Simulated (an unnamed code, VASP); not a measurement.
## ZnO in VASP and in the unnamed code

File INCAR:

```
ALGO = Normal
EDIFF = 1E-6
ENCUT = 520
GGA = PE
ISIF = 2
ISMEAR = 0
LASPH = T
LCHARG = F
LREAL = Auto
LWAVE = F
NBANDS = 86
NELM = 100
PREC = Accurate
SIGMA = 0.01
```

File KPOINTS:

```
k-points
0
Gamma
  4 4 4
```

File POSCAR:

```
ZnO
1.0
    0.0000000000      0.0000000000      5.2932331742
    6.5587815588     -0.0000000001      0.0000000000
   -3.2793907794      5.6800714478      0.0000000000
Zn O
8 8
Direct
    0.5006044116      0.3333333333      0.1666666667
    0.5006044116      0.3333333333      0.6666666667
    0.5006044116      0.8333333333      0.1666666667
    0.5006044116      0.8333333333      0.6666666667
    0.0006044116      0.1666666667      0.3333333333
    0.0006044116      0.1666666667      0.8333333333
    0.0006044116      0.6666666667      0.3333333333
    0.0006044116      0.6666666667      0.8333333333
    0.8797055884      0.3333333333      0.1666666667
    0.8797055884      0.3333333333      0.6666666667
    0.8797055884      0.8333333333      0.1666666667
    0.8797055884      0.8333333333      0.6666666667
    0.3797055884      0.1666666667      0.3333333333
    0.3797055884      0.1666666667      0.8333333333
    0.3797055884      0.6666666667      0.3333333333
    0.3797055884      0.6666666667      0.8333333333
```

Input for the unnamed code:

```yaml
crystal:
  lattice:
    - [0.0, 0.0, 5.2932331742]
    - [6.5587815588, -1.0e-10, 0.0]
    - [-3.2793907794, 5.6800714478, 0.0]
  atoms:
    - { symbol: Zn, position: [0.5006044116, 0.3333333333, 0.1666666667] }
    - { symbol: Zn, position: [0.5006044116, 0.3333333333, 0.6666666667] }
    - { symbol: Zn, position: [0.5006044116, 0.8333333333, 0.1666666667] }
    - { symbol: Zn, position: [0.5006044116, 0.8333333333, 0.6666666667] }
    - { symbol: Zn, position: [0.0006044116, 0.1666666667, 0.3333333333] }
    - { symbol: Zn, position: [0.0006044116, 0.1666666667, 0.8333333333] }
    - { symbol: Zn, position: [0.0006044116, 0.6666666667, 0.3333333333] }
    - { symbol: Zn, position: [0.0006044116, 0.6666666667, 0.8333333333] }
    - { symbol: O, position: [0.8797055884, 0.3333333333, 0.1666666667] }
    - { symbol: O, position: [0.8797055884, 0.3333333333, 0.6666666667] }
    - { symbol: O, position: [0.8797055884, 0.8333333333, 0.1666666667] }
    - { symbol: O, position: [0.8797055884, 0.8333333333, 0.6666666667] }
    - { symbol: O, position: [0.3797055884, 0.1666666667, 0.3333333333] }
    - { symbol: O, position: [0.3797055884, 0.1666666667, 0.8333333333] }
    - { symbol: O, position: [0.3797055884, 0.6666666667, 0.3333333333] }
    - { symbol: O, position: [0.3797055884, 0.6666666667, 0.8333333333] }
basis:
  ecutwfc: 420
  xc_grid: 2
kpoints:
  mp_grid: { grid: [4, 4, 4], shift: [0.0, 0.0, 0.0] }
hamiltonian:
  xc: pbe
scf:
  occupations: { method: gaussian, width: 0.01 }
output:
  forces: true
  stress: true
  eigenvalues: true
```

Alike in both runs: task single point; functional PBE; k mesh 4 × 4 × 4; occupations gaussian, width 0.01 eV; no spin polarisation.

|  | VASP | unnamed code |
| --- | --- | --- |
| version | VASP 6.6.1 | unnamed code |
| potentials or method | VASP PAW PBE potentials, release 64 (Zn, O) | scalar-relativistic, plane waves, PAW |
| plane-wave cutoff (eV) | 520 | 420 |
| valence electrons in the cell | 144 | 144 |

|  | VASP | unnamed code | unnamed code less VASP |
| --- | --- | --- | --- |
| gap on the k mesh at the Fermi level (eV) | 0.73 | 0.74 | +0.017 |
| least direct gap on the mesh (eV) | 0.73 | 0.74 | +0.017 |
| pressure (GPa) | 0.9 | 0.0 | -0.88 |

Time and hardware:

- unnamed code: 2.2 s of wall time on 4 threads of an Intel Xeon 6975P-C (Granite Rapids), started by `dft run input.yaml --threads 4 --pin off --max-ram 8192MiB --backend cpu --events-out ev --progress --plain --runs-dir out`.

Each run was timed once on a shared host, so it is rough. A time includes anything else that the run computed. The unnamed code was a development build. These times show the scale of the cost.
